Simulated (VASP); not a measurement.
Here is a VASP 6.6.1 calculation.

The input INCAR:

```
PREC = Accurate
ENCUT = 520
EDIFF = 1E-6
ISMEAR = 0
SIGMA = 0.1
LREAL = False
LASPH = True
NELM = 60
ALGO = Normal
ISIF = 2
LWAVE = False
LCHARG = True
GGA = PE
LELF = True
LVHAR = True
NBANDS = 29
```

KPOINTS

```
regular mesh
0
Gamma
  12 12 4
```

File POSCAR:

```
Sc2BSb3
1.0
    4.1010616662      0.0000000000      0.0000000000
   -2.0505308331      3.5516235854      0.0000000000
    0.0000000000      0.0000000000     10.4417676432
Sc B Sb
2 1 3
Direct
    0.3333333333      0.6666666667      0.8333541277
    0.6666666667      0.3333333333      0.1754891518
    0.3333333333      0.6666666667      0.5716895001
    0.3333333333      0.6666666667      0.3519252400
    0.6666666667      0.3333333333      0.6434136512
    0.0000000000      0.0000000000      0.0041283294
```

Potentials or basis: VASP PAW PBE potentials, release 64 (Sc_sv, B, Sb).

The run is started by

```bash
$ cat potpaw_PBE.64/Sc_sv/POTCAR potpaw_PBE.64/B/POTCAR potpaw_PBE.64/Sb/POTCAR > POTCAR
$ mpirun -np 1 vasp_std > vasp.out
```

**Question.** Predict the pressure.

**Answer.** -4.7 GPa.

**Question.** Estimate the largest force.

**Answer.** 0.032 eV/Å.

Stress tensor (GPa, compression positive):
```
-4.77  0.00  0.00
 0.00 -4.77  0.00
 0.00  0.00 -4.66
```

Caveat: the cell stands under tension.

Run time: the PBE single point behind this (6 atoms in its input) needed 2.8 min of wall time on one MPI rank of Intel Xeon 6975P-C (Granite Rapids). The host was shared, so the time is rough.
